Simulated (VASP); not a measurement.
A run of VASP 6.6.1:

Contents of INCAR:

```
SYSTEM = W4Se9
ALGO = Normal ; EDIFF = 1E-6
ENCUT = 400 ; GGA = PE
GGA_COMPAT = .False. ; ISIF = 2
ISMEAR = -1 ; IVDW = 12
LASPH = .True. ; LCHARG = .False.
LREAL = .False. ; LWAVE = .False.
NBANDS = 67 ; NELM = 120
NELMDL = -8 ; PREC = Accurate
SIGMA = 0.05
```

Contents of KPOINTS:

```
k-points
0
Gamma
  3 3 1
  0 0 0
```

Contents of POSCAR:

```
W4Se9
1.0
    6.6400000000      0.0000000000      0.0000000000
   -3.3200000000      5.7504090000      0.0000000000
    0.0000000000      0.0000000000     16.1500000000
W Se
4 9
Direct
    0.0267479743      0.0161007678      0.1564112693
    0.0270242043      0.5044176858      0.1554617337
    0.5209515576      0.0082034165      0.1568908978
    0.5200057173      0.5068665551      0.1575536223
    0.3546101412      0.1752880534      0.2614030341
    0.3568671959      0.1771503557      0.0525712074
    0.3542505854      0.6740791829      0.2606704644
    0.3581455276      0.6755639468      0.0523427864
    0.8545940152      0.1753823076      0.2607331889
    0.8524141557      0.1727524077      0.0518968421
    0.8689884198      0.6795394901      0.2574718266
    0.8569194600      0.6759347031      0.0553006192
   -0.0022391307      0.7117274615      0.3912611765
```

Potentials or basis: VASP PAW PBE potentials, release 64 (W_sv, Se).

Run with:

```bash
$ cat potpaw_PBE.64/W_sv/POTCAR potpaw_PBE.64/Se/POTCAR > POTCAR
$ mpirun -np 1 vasp_std > vasp.out
```

Hardware: 1 thread of Intel Xeon 8259CL, with other jobs on the host.

**Question.** How long does it take, and how much memory?

**Answer.** It took 5.7 min on 1 thread of Intel Xeon 8259CL, on a shared host, peak memory 0.58 GiB. Counts: scf iterations 28, k points 5.
